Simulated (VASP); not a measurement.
Wanted: the native input for a VASP 6.6.1 run.

| Item | Value |
| --- | --- |
| Task | relaxation of cell and atoms |
| Functional | PBE |
| Potentials or basis | VASP PAW PBE potentials, release 64 (Rh_pv) |
| Cutoff | 600 eV |
| k mesh | 18 × 18 × 18 |
| Occupations | gaussian, width 0.1 eV |
| Spin | no spin polarisation |
| Dipole correction | no |
| Further INCAR settings | ALGO = Fast; EDIFF = 1e-06; IBRION = 2; EDIFFG = -0.01; NSW = 100; ISIF = 3 |

The structure of Rh lies in POSCAR:

```
Rh
1.0
    0.0000000000      2.7519665641      2.7519665641
    2.7519665641      0.0000000000      2.7519665641
    2.7519665641      2.7519665641      0.0000000000
Rh
2
Direct
    0.0000000000      0.0000000000      0.0000000000
    0.2500000000      0.2500000000      0.2500000000
```

This isn't the form of Rh at room conditions, which is fcc.

These files were run (other wordings do the same):

INCAR

```
  PREC = Accurate
  ENCUT = 600
  EDIFF = 1E-6
  ISMEAR = 0
  SIGMA = 0.1
  LREAL = False
  LASPH = True
  NELM = 80
  ALGO = Fast
  ISIF = 3
  LWAVE = False
  LCHARG = False
  GGA = PE
  IBRION = 2
  NSW = 100
  EDIFFG = -0.01
```

KPOINTS

```
Automatic mesh
0
Gamma
  18 18 18
```

Potentials or basis: VASP PAW PBE potentials, release 64 (Rh_pv).

Run with:

```bash
$ cat potpaw_PBE.64/Rh_pv/POTCAR > POTCAR
$ mpirun -np 1 vasp_std > vasp.out
```

It gave:

```json
{"Relaxed volume": "20.94 Å³/atom", "Relaxed cell": "a = 3.898 Å, b = 3.898 Å, c = 3.898 Å, α = 60.00°, β = 60.00°, γ = 60.00°", "Space group after relaxing (to 0.1 Å)": "Fd-3m (No. 227)", "Energy gained by relaxing": "0.2 meV/atom", "Ionic steps": "3", "Pressure after relaxing": "0.0 GPa", "Band gap on the k mesh": "zero (bands 15 and 16 overlap by 1.19 eV)"}
```

Wall time 2.1 min on 1 thread of Intel(R) Xeon(R) 6975P-C (Granite Rapids) (shared host), peak memory 0.3 GiB.
